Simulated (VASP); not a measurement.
**SiO2: single point with LDA**

SiO2:

```
Si O
1.0
     4.94608    0.00001   -0.00002
     0.00001    4.94661   -0.00003
    -0.00002   -0.00004    6.87663
Si O
4 8
Direct
  0.30412 0.30397 0.00000
  0.19588 0.80397 0.24998
  0.69588 0.69603 0.50001
  0.80412 0.19603 0.75001
  0.23780 0.11254 0.18300
  0.38718 0.73708 0.43296
  0.76217 0.88746 0.68301
  0.61284 0.26294 0.93300
  0.73781 0.38746 0.56701
  0.88718 0.76292 0.31703
  0.26217 0.61254 0.06698
  0.11284 0.23705 0.81701
```

| Quantity | Value |
| --- | --- |
| Program | VASP 6.6.1 |
| Task | single point |
| Functional | LDA |
| Potentials or basis | VASP PAW LDA potentials, release 64 (Si, O) |
| Cutoff | 600 eV |
| k mesh | 4 × 4 × 4 |
| Occupations | gaussian, width 0.05 eV |
| Spin | no spin polarisation |

```json
{
  "Pressure": "0.3 GPa",
  "Largest force": "0.029 eV/Å",
  "Band gap on the k mesh": "5.55 eV"
}
```

Forces in eV/Å, atoms in the order of the input:
```
Si   0.020  0.020  0.000
Si  -0.021  0.020  0.001
Si  -0.020 -0.020  0.000
Si   0.020 -0.020 -0.001
O   -0.002  0.015  0.015
O   -0.015 -0.002  0.015
O    0.002 -0.015  0.016
O    0.015  0.002  0.015
O   -0.002 -0.015 -0.015
O   -0.015  0.002 -0.016
O    0.002  0.016 -0.016
O    0.015 -0.002 -0.015
```

Levels at points of the mesh, in eV from the valence-band top:
```tsv
k point	band 28	band 29	band 30	band 31	band 32	band 33	band 34	band 35	band 36	band 37
(0.00, 0.00, 0.00)	-1.28	-0.69	-0.31	-0.31	0.00	5.55	8.61	8.61	9.14	9.14
(0.50, 0.00, 0.00)	-1.01	-0.66	-0.66	-0.50	-0.50	7.62	7.62	9.02	9.02	9.67
(0.00, 0.50, 0.00)	-1.01	-0.66	-0.66	-0.50	-0.50	7.61	7.62	9.02	9.02	9.67
(0.50, 0.50, 0.00)	-1.33	-0.60	-0.60	-0.54	-0.54	8.54	8.54	8.69	8.69	9.52
(0.00, 0.00, 0.50)	-0.87	-0.55	-0.55	-0.40	-0.40	6.83	6.83	9.17	9.17	9.53
(0.50, 0.00, 0.50)	-1.02	-0.94	-0.94	-0.18	-0.18	8.00	8.00	8.77	8.77	9.10
(0.00, 0.50, 0.50)	-1.02	-0.94	-0.94	-0.18	-0.18	8.00	8.00	8.77	8.77	9.10
(0.50, 0.50, 0.50)	-1.36	-0.61	-0.61	-0.61	-0.61	9.04	9.04	9.04	9.04	9.64
```

Wall time 4.9 min on 1 thread of AMD EPYC 9755 128-Core Processor (shared host), peak memory 0.34 GiB.

A k mesh can miss the band edges.
